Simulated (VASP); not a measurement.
# Si3Ge (P3m1) in VASP: single point with PBEsol

Aim: the single point of Si3Ge with PBEsol.

All numbers are computed with VASP 6.6.1; they aren't measurements. Logs are shortened: lines on timing, memory, paths and dates and some standing lists are left out, and cuts for length are marked.

### Step 1. The cell of the first run

Symmetry: P3m1, No. 156, trigonal system. Conventional cell: a = 3.862 Å, b = 3.862 Å, c = 6.385 Å, α = 90.00°, β = 90.00°, γ = 120.00°. Within 3.1 Å of Ge (site symmetry 3m) lie 4 Si at 2.38 to 2.41 Å. Si (site symmetry 3m) has 4 Si at 2.36 Å within 3.1 Å. Within 3.1 Å of Si (site symmetry 3m) lie 3 Si at 2.36 Å and 1 Ge at 2.41 Å. Within 3.1 Å of Si (site symmetry 3m) lie 1 Si at 2.36 Å and 3 Ge at 2.38 Å.

### Step 2. Single point, PBEsol

Input file INCAR:

```
SYSTEM = Si3Ge
ALGO = Normal
EDIFF = 1E-6
ENCUT = 500
GGA = PS
GGA_COMPAT = .FALSE.
ISIF = 2
ISMEAR = 0
LASPH = .TRUE.
LCHARG = .FALSE.
LREAL = .FALSE.
LWAVE = .FALSE.
NBANDS = 21
NELM = 120
PREC = Accurate
SIGMA = 0.02
```

Input file KPOINTS:

```
k-points
0
G
  12 12 6
  0 0 0
```

Input file POSCAR:

```
Si3Ge
1.0
    3.8625000000      0.0000000000      0.0000000000
   -1.9312500000      3.3450231221      0.0000000000
    0.0000000000      0.0000000000      6.3850000000
Ge Si
1 3
Direct
    0.3333333333      0.6666666667      0.0003877235
    0.6666666667      0.3333333333      0.4995995180
    0.3333333333      0.6666666667      0.3780511741
    0.6666666667      0.3333333333      0.8699615844
```

Potentials or basis: VASP PAW PBE potentials, release 64 (Ge_d, Si).

Launch:

```
$ cat potpaw_PBE.64/Ge_d/POTCAR potpaw_PBE.64/Si/POTCAR > POTCAR
$ mpirun -np 1 vasp_std > vasp.out
```

OUTCAR:

```text
SYSTEM = Si3Ge
   EDIFF = 1E-6
   ENCUT = 500
   GGA = PS
   ISIF = 2
   ISMEAR = 0
   LASPH = .TRUE.
   LREAL = .FALSE.
   NELM = 120
   PREC = Accurate

 ion  position               nearest neighbor table
   1  0.333  0.667  0.000-   4 2.38   4 2.38   4 2.38   3 2.41
   2  0.667  0.333  0.500-   3 2.36   3 2.36   3 2.36   4 2.36
   3  0.333  0.667  0.378-   2 2.36   2 2.36   2 2.36   1 2.41
   4  0.667  0.333  0.870-   2 2.36   1 2.38   1 2.38   1 2.38

  LATTYP: Found a hexagonal cell.
 ALAT       =     3.8625000000
 C/A-ratio  =     1.6530744337

  Lattice vectors:

 A1 = (   3.8625000000,   0.0000000000,   0.0000000000)
 A2 = (  -1.9312500000,   3.3450231221,   0.0000000000)
 A3 = (   0.0000000000,   0.0000000000,   6.3850000000)

Analysis of symmetry for initial positions (statically):
=====================================================================
 Subroutine PRICEL returns:
 Original cell was already a primitive cell.

 Routine SETGRP: Setting up the symmetry group for a
 hexagonal supercell.

 Subroutine GETGRP returns: Found  6 space group operations
 (whereof  6 operations were pure point group operations)
 out of a pool of 24 trial point group operations.

The static configuration has the point symmetry C_3v.

Analysis of symmetry for dynamics (positions and initial velocities):
=====================================================================
 Subroutine PRICEL returns:
 Original cell was already a primitive cell.

 Routine SETGRP: Setting up the symmetry group for a
 hexagonal supercell.

 Subroutine GETGRP returns: Found  6 space group operations
 (whereof  6 operations were pure point group operations)
 out of a pool of 24 trial point group operations.

The dynamic configuration has the point symmetry C_3v.

 Subroutine INISYM returns: Found  6 space group operations
 (whereof  6 operations are pure point group operations),
 and found     1 'primitive' translations

----------------------------------------------------------------------------------------

                                     Primitive cell

  volume of cell :      82.4952

  direct lattice vectors                    reciprocal lattice vectors
     3.862500000  0.000000000  0.000000000     0.258899676  0.149475798  0.000000000
    -1.931250000  3.345023122  0.000000000     0.000000000  0.298951596  0.000000000
     0.000000000  0.000000000  6.385000000     0.000000000  0.000000000  0.156617071

  length of vectors
     3.862500000  3.862500000  6.385000000     0.298951596  0.298951596  0.156617071

  position of ions in fractional coordinates (direct lattice)
     0.333333333  0.666666667  0.000387723
     0.666666667  0.333333333  0.499599518
     0.333333333  0.666666667  0.378051174
     0.666666667  0.333333333  0.869961584

  ion indices of the primitive-cell ions
   primitive index   ion index
                 1           1
                 2           2
                 3           3
                 4           4

----------------------------------------------------------------------------------------

 KPOINTS: k-points

Automatic generation of k-mesh.
 Grid dimensions read from file:
 generate k-points for:   12   12    6

 Generating k-lattice:

  Cartesian coordinates                     Fractional coordinates (reciprocal lattice)
     0.021574973  0.012456316  0.000000000     0.083333333 -0.000000000  0.000000000
     0.000000000  0.024912633  0.000000000     0.000000000  0.083333333  0.000000000
     0.000000000  0.000000000  0.026102845     0.000000000  0.000000000  0.166666667

  Length of vectors
     0.024912633  0.024912633  0.026102845

  Shift w.r.t. Gamma in fractional coordinates (k-lattice)
     0.000000000  0.000000000  0.000000000

 Subroutine IBZKPT returns following result:
 ===========================================

 Found    100 irreducible k-points:

 Following reciprocal coordinates:
            Coordinates               Weight
  0.000000  0.000000  0.000000      1.000000
  0.083333  0.000000  0.000000      6.000000
  0.166667 -0.000000  0.000000      6.000000
  0.250000  0.000000  0.000000      6.000000
  0.333333  0.000000  0.000000      6.000000
  0.416667  0.000000  0.000000      6.000000
[... 16 lines left out ...]
  0.166667 -0.000000  0.166667      6.000000
  0.000000  0.166667  0.166667      6.000000
 [... further k-points ...]
   k-points           NKPTS =    100   k-points in BZ     NKDIM =    100   number of bands    NBANDS=     21
   number of dos      NEDOS =    301   number of ions     NIONS =      4
   total plane-waves  NPLWV =  37632
   dimension x,y,z NGX =    28 NGY =   28 NGZ =   48
   dimension x,y,z NGXF=    56 NGYF=   56 NGZF=   96
   ions per type =               1   3
   NGX,Y,Z   is equivalent  to a cutoff of  12.05, 12.05, 12.50 a.u.
   NGXF,Y,Z  is equivalent  to a cutoff of  24.10, 24.10, 25.00 a.u.
 SYSTEM =  Si3Ge
   PREC   = accura    normal or accurate (medium, high low for compatibility)
   ISTART =      0    job   : 0-new  1-cont  2-samecut
   ICHARG =      2    charge: 1-file 2-atom 10-const
   ISPIN  =      1    spin polarized calculation?
   LNONCOLLINEAR =      F non collinear calculations
   LSORBIT =      F    spin-orbit coupling
   LASPH  =      T    aspherical Exc in radial PAW
   ENCUT  =  500.0 eV  36.75 Ry    6.06 a.u.   7.04  7.04 11.64*2*pi/ulx,y,z
   NELM   =    120;   NELMIN=  2; NELMDL= -5     # of ELM steps
   EDIFF  = 0.1E-05   stopping-criterion for ELM
   LREAL  =      F    real-space projection
   EDIFFG = 0.1E-04   stopping-criterion for IOM
   NSW    =      0    number of steps for IOM
   IBRION =     -1    ionic relax: 0-MD 1-quasi-New 2-CG
   NFREE  =      0    steps in history (QN), initial steepest desc. (CG)
   ISIF   =      2    stress and relaxation
   ISYM   =      2    0-nonsym 1-usesym 2-fastsym
   POTIM  = 0.5000    time-step for ionic-motion
   TEBEG  =    0.0;   TEEND  =   0.0 temperature during run
   PSTRESS=    0.0 pullay stress
   NELECT =      26.0000    total number of electrons
   NUPDOWN=      -1.0000    fix difference up-down
   EMIN   =  10.00;   EMAX   =-10.00  energy-range for DOS
   EFERMI =   0.00;   METHOD = LEGACY
   ISMEAR =     0;   SIGMA  =   0.02  broadening in eV -4-tet -1-fermi 0-gaus
   EFERMI_NEDOS =   21; number of points for ismear=-14 and -15
   IALGO  =     38    algorithm
   IMIX   =      4    mixing-type and parameters
     AMIX     =   0.40;   BMIX     =  1.00
     AMIX_MAG =   1.60;   BMIX_MAG =  1.00
  volume/ion in A,a.u.               =      20.62       139.18
  Fermi-wavevector in a.u.,A,eV,Ry     =   1.114097  2.105339 16.887724  1.241213
  Thomas-Fermi vector in A             =   2.250689
   LORBIT       =      0    0 simple, 1 ext, 2 COOP (PROOUT), +10 PAW based schemes
   GGA     = PS    functional components
   LHFCALC =     F    Hartree Fock is set to
   AEXX    =    0.0000 exact exchange contribution
   IVDW    =     0    specifies the selected vdW correction
   LEPSILON=     F    determine dielectric tensor
   LRPA    =     F    only Hartree local field effects (RPA)
 non-spin polarized calculation
 Gauss-broadening in eV      SIGMA  =   0.02
  energy-cutoff  :      500.00
  volume of cell :       82.50
 maximum number of plane-waves:      2118
   NGX = 15   NGY = 15   NGZ = 23

 number of electron      25.9999995 magnetization

 Free energy of the ion-electron system (eV)
  ---------------------------------------------------
  ext. energy  EPLUGINS =         0.00000000
  ---------------------------------------------------
  free energy    TOTEN  =       -22.09834941 eV

  energy without entropy =      -22.09834941  energy(sigma->0) =      -22.09834941

 E-fermi :   5.9438     XC(G=0):  -9.7207

 val. band max:        5.8200527752   @ k =   0.0000   0.0000   0.0000
 cond. band min:       6.1000089144   @ k =   0.5000   0.0000   0.0000
 fundamental gap:      0.2799561391
 Fermi energy:         5.9437838309

 k-point     1 :       0.0000    0.0000    0.0000
  band No.  band energies     occupation
      1     -18.6150      2.00000
      2     -18.6096      2.00000
      3     -18.6096      2.00000
      4     -18.5821      2.00000
      5     -18.5821      2.00000
      6      -6.6983      2.00000
[... 13 lines left out ...]
     20       9.9997      0.00000
     21      11.9835      0.00000

 k-point     2 :       0.0833    0.0000    0.0000
  band No.  band energies     occupation
      1     -18.6147      2.00000
      2     -18.6098      2.00000
      3     -18.6092      2.00000
      4     -18.5823      2.00000
      5     -18.5819      2.00000
      6      -6.6182      2.00000
[... 13 lines left out ...]
     20      10.2973      0.00000
     21      11.4322      0.00000

 k-point     3 :       0.1667   -0.0000    0.0000
  band No.  band energies     occupation
      1     -18.6141      2.00000
      2     -18.6099      2.00000
      3     -18.6080      2.00000
      4     -18.5828      2.00000
      5     -18.5813      2.00000
      6      -6.3801      2.00000
[... 13 lines left out ...]
     20      11.0122      0.00000
     21      11.2474      0.00000
[... 457 lines left out ...]
 k-point    23 :       0.1667   -0.0000    0.1667
  band No.  band energies     occupation
      1     -18.6141      2.00000
      2     -18.6099      2.00000
      3     -18.6080      2.00000
      4     -18.5828      2.00000
      5     -18.5813      2.00000
      6      -6.2947      2.00000
[... 13 lines left out ...]
     20      10.9331      0.00000
     21      11.2468      0.00000

 k-point    24 :       0.0000    0.1667    0.1667
  band No.  band energies     occupation
      1     -18.6141      2.00000
      2     -18.6099      2.00000
      3     -18.6080      2.00000
      4     -18.5828      2.00000
      5     -18.5813      2.00000
      6      -6.2947      2.00000
[... 13 lines left out ...]
     20      10.8327      0.00000
     21      11.2575      0.00000

 [... further k-points ...]

------------------------ aborting loop because EDIFF is reached ----------------------------------------

  FORCE on cell =-STRESS in cart. coord.  units (eV):
  Direction    XX          YY          ZZ          XY          YZ          ZX
  --------------------------------------------------------------------------------------
  -------------------------------------------------------------------------------------
  Total       -0.0047218     -0.0047218     -0.0432084      0.0000000      0.0000000      0.0000000
  in kB       -0.0917036     -0.0917036     -0.8391700      0.0000000      0.0000000      0.0000000
  external PRESSURE =      -0.3408591 kB  Pullay stress =       0.0000000 kB

 VOLUME and BASIS-vectors are now :
 -----------------------------------------------------------------------------
  energy-cutoff  :      500.00
  volume of cell :       82.50
      direct lattice vectors                 reciprocal lattice vectors
     3.862500000  0.000000000  0.000000000     0.258899676  0.149475798  0.000000000
    -1.931250000  3.345023122  0.000000000     0.000000000  0.298951596  0.000000000
     0.000000000  0.000000000  6.385000000     0.000000000  0.000000000  0.156617071

 POSITION                                       TOTAL-FORCE (eV/Angst)
 -----------------------------------------------------------------------------------
     -0.00000      2.23002      0.00248        -0.000000     -0.000000     -0.002292
      1.93125      1.11501      3.18994         0.000000     -0.000000      0.002731
     -0.00000      2.23002      2.41386         0.000000     -0.000000     -0.008860
      1.93125      1.11501      5.55470         0.000000      0.000000      0.008422
 -----------------------------------------------------------------------------------
    total drift:                                0.000003     -0.000002      0.000334

  FREE ENERGIE OF THE ION-ELECTRON SYSTEM (eV)
  ---------------------------------------------------
  free  energy   TOTEN  =       -22.0983494102 eV

  energy  without entropy=      -22.0983494102  energy(sigma->0) =      -22.09834941
```

It took 74 s on 1 thread of Intel Xeon (Emerald Rapids), shared host; peak memory 0.28 GiB.

Results:

* Free energy: -22.0983 eV
* Pressure: 0.0 GPa
* Largest force: 0.009 eV/Å
* Band gap on the k mesh: 0.28 eV (least direct gap 0.63 eV)

Forces on the atoms (eV/Å):
```
Ge   0.000  0.000 -0.002
Si   0.000  0.000  0.003
Si   0.000  0.000 -0.009
Si   0.000  0.000  0.008
```

Caveat: the PAW data sets were made with another functional, which shifts forces and pressure a little.
